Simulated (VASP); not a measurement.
Runs of VASP 6.6.1 on GeW (CsCl type). The structure is that of space group Pm-3m (No. 221), or close to it. The cells are those of the table. 

```tsv
cell	gap on the mesh (eV)	pressure (GPa)
a = 2.969 Å, 2 atoms	none	(a)
a = 3.135 Å, 2 atoms	none	(b)
a = 2.568 Å, 2 atoms	none	463.5
a = 3.082 Å, 2 atoms	none	12.2
a = 2.715 Å, 2 atoms	none	233.1
```

Alike in all rows: task single point; level PBE; potentials or basis VASP PAW PBE potentials, release 64 (W_sv, Ge_d); no spin polarisation; k mesh 14 × 14 × 14; cutoff (eV) 500; smearing fermi-dirac 0.05 eV.

**Question.** Fill in the values left out.

**Answer.** (a) 49.0; (b) 0.3.

Caveats: spin-orbit coupling is left out, which moves the levels of the heavy elements; the cell stands under pressure (at least some runs).

A k mesh can miss the band edges, and the runs leave out spin-orbit coupling on Ge, W.

A gap of «none» marks levels without a gap at the run's occupations.

Time and hardware: 5 timed runs behind this (PBE single point; inputs of 2 atoms) took 22 to 40 s of wall time each (median 40 s), on one MPI rank of Intel Xeon (Emerald Rapids) or Intel Xeon 8481C. Launch command: `mpirun -np 1 vasp_std > vasp.out`. The hosts were shared with other jobs, which can slow a run.
